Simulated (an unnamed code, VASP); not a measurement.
Two plane-wave programs on ZrS

File POSCAR:

```
ZrS
1.0
    0.0000000000      2.6383321702      2.6383321702
    2.6383321702      0.0000000000      2.6383321702
    2.6383321702      2.6383321702      0.0000000000
Zr S
1 1
Direct
    0.0000000000      0.0000000000      0.0000000000
    0.5000000000      0.5000000000      0.5000000000
```

INCAR.step1

```
PREC = Accurate
ENCUT = 520
ISMEAR = 0
SIGMA = 0.1
LREAL = F
LASPH = T
NELM = 80
NBANDS = 16
GGA = PE
ALGO = Normal
EDIFF = 1E-4
LWAVE = T
LCHARG = F
```

File INCAR.step2:

```
PREC = Accurate
ENCUT = 520
EDIFF = 1E-7
ISMEAR = 0
SIGMA = 0.1
LREAL = F
LASPH = T
NELM = 80
ALGO = Normal
ISIF = 2
LWAVE = F
LCHARG = F
METAGGA = R2SCAN
LMIXTAU = T
NBANDS = 16
ISTART = 1
```

Contents of KPOINTS:

```
Automatic mesh
0
Gamma
  14 14 14
```

Input for the unnamed code:

```yaml
crystal:
  lattice:
    - [0.0, 2.6383321712, 2.6383321712]
    - [2.6383321712, 0.0, 2.6383321712]
    - [2.6383321712, 2.6383321712, 0.0]
  atoms:
    - { symbol: Zr, position: [0.0, 0.0, 0.0] }
    - { symbol: S, position: [0.5, 0.5, 0.5] }
basis:
  ecutwfc: 500
kpoints:
  mp_grid: { grid: [14, 14, 14] }
hamiltonian:
  xc: r2scan
scf:
  occupations: { method: gaussian, width: 0.1 }
output:
  forces: true
  stress: true
  eigenvalues: true
```

Alike in both runs: task single point; functional r2SCAN; k mesh 14 × 14 × 14; occupations gaussian, width 0.1 eV; no spin polarisation.

```csv
,VASP,unnamed code
version,VASP 6.6.1,unnamed code
potentials or method,"VASP PAW PBE potentials, release 64 (Zr_sv, S), cutoff 520 eV","scalar-relativistic, plane waves, PAW"
valence electrons in the cell,18,18
```

```csv
,VASP,unnamed code,unnamed code less VASP
gap on the k mesh at the Fermi level (eV),none,none,-
pressure (GPa),-3.9,-3.9,+0.01
```

VASP's potentials were made for PBE, not for r2SCAN. A gap of «none» marks a metal or a gap that the smearing closes.

Cost of the runs:

|  | unnamed code | VASP |
| --- | --- | --- |
| wall time | 5.6 s | not given |
| run on | 1 thread | 1 core |
| processor | Intel Xeon Platinum 8559C (Emerald Rapids) | AMD EPYC 9R45 (Zen 5) |
| launch command | `dft run input.yaml --threads 1 --pin off --max-ram 2560MiB --backend cpu --events-out ev --progress --plain --runs-dir out` | `mpirun -np 1 vasp_std > vasp.out` |

Each run was timed once on a shared host, so it is rough. A run may also have computed things that aren't shown. The unnamed code was a development build.
